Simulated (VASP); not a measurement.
Set up this calculation in VASP 6.6.1, as the native input.

```
Task                   : relaxation of cell and atoms
Functional             : PBE
Potentials or basis    : VASP PAW PBE potentials, release 64 (Pd, Pt, S)
Cutoff                 : 600 eV
k mesh                 : 6 × 6 × 2
Occupations            : gaussian, width 0.1 eV
Spin                   : no spin polarisation
Dipole correction      : no
Further INCAR settings : ALGO = Normal; EDIFF = 1e-06; IBRION = 2; EDIFFG = -0.04; NSW = 90; ISIF = 3
```

The structure of Pd2PtS3 lies in POSCAR:

```
Pd2PtS3
1.0
    4.5214365700      0.0000000000      0.0000000000
   -2.2607182800      3.9156789300      0.0000000000
    0.0000000000      0.0000000000      8.0227594500
Pd Pt S
2 1 3
Direct
    0.3333333300      0.6666666700      0.5000000000
    0.6666666700      0.3333333300      0.5000000000
    0.0000000000      0.0000000000      0.5000000000
    0.3333333300      0.6666666700      0.0000000000
    0.6666666700      0.3333333300      0.0000000000
    0.0000000000      0.0000000000      0.0000000000
```

The cell was generated, and may not be a known phase.

These files were run (other wordings do the same):

INCAR

```
PREC = Accurate ; ENCUT = 600
EDIFF = 1E-6 ; ISMEAR = 0
SIGMA = 0.1 ; LREAL = F
LASPH = T ; NELM = 60
ALGO = Normal ; ISIF = 3
LWAVE = F ; LCHARG = F
GGA = PE ; IBRION = 2
NSW = 90 ; EDIFFG = -0.04
```

KPOINTS

```
Automatic mesh
0
Gamma
  6 6 2
```

Potentials or basis: VASP PAW PBE potentials, release 64 (Pd, Pt, S).

The run is started by

```bash
$ cat potpaw_PBE.64/Pd/POTCAR potpaw_PBE.64/Pt/POTCAR potpaw_PBE.64/S/POTCAR > POTCAR
$ mpirun -np 1 vasp_std > vasp.out
```

Results of the run:

| Quantity | Value |
| --- | --- |
| Relaxed volume | 15.79 Å³/atom |
| Relaxed cell | a = 4.735 Å, b = 4.735 Å, c = 4.879 Å, α = 90.00°, β = 90.00°, γ = 120.00° |
| Space group after relaxing (to 0.1 Å) | P6/mmm (No. 191) |
| Energy gained by relaxing | 781.9 meV/atom |
| Ionic steps | 19 |
| Pressure after relaxing | 0.0 GPa |
| Band gap on the k mesh | zero (bands 24 and 25 overlap by 2.90 eV) |

Caveat: the k points lie up to 0.64 Å⁻¹ apart in the final cell, too coarse for converged energies and pressures of a metal; the volume moved by over 15 % at a fixed basis, so the end points are rough; spin-orbit coupling is left out, which moves the levels of the heavy elements.

Wall time 12 min on 1 thread of AMD EPYC 7R13 Processor (Zen 3), on a shared host, peak memory 0.31 GiB.
